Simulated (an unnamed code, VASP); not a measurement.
## Two plane-wave programs on GaN

```xyz
4
Lattice="3.4188 0.0000 0.0000 -1.7094 2.9608 0.0000 0.0000 0.0000 4.5014" Properties=species:S:1:pos:R:3 pbc="T T T"
Ga    0.0000    1.9739    1.1254
Ga    1.7094    0.9869    3.3761
N     1.7094    0.9869    1.1254
N     0.0000    1.9739    3.3761
```

Change from the starting cell: epitaxial_xy strain +3.6%.

Alike in both runs: task single point; functional PBE; k mesh 12 × 12 × 6; occupations fermi-dirac, width 0.02 eV; no spin polarisation.

```csv
,VASP,unnamed code
version,VASP 6.6.1,unnamed code
potentials or method,"VASP PAW PBE potentials, release 64 (Ga_d, N)","plane waves, PAW"
plane-wave cutoff (eV),520,420
valence electrons in the cell,36,36
```

VASP gave:

```
gap on the k mesh at the Fermi level (eV)                     : 1.34
pressure (GPa)                                                : -0.7
traceless stress, the component that is largest in VASP (GPa) : 7.12
```

Question: Which values does the unnamed code return?

Answer: gap on the k mesh at the Fermi level (eV): 1.36; pressure (GPa): -1.0; traceless stress, the component that is largest in VASP (GPa): 6.94.

Run times:

|  | VASP | unnamed code |
| --- | --- | --- |
| wall time | not given | 2.5 s |
| run on | 1 core | 4 threads |
| processor | Intel Xeon 6975P-C (Granite Rapids) | not recorded |
| launch command | `mpirun -np 1 vasp_std > vasp.out` | `dft run input.yaml --threads 4 --pin off --max-ram 3686MiB --backend cpu --events-out ev --progress --plain --runs-dir out` |

Each time is that of a single run on a shared host, so it is rough. A time includes anything else that the run computed. The unnamed code was a development build.
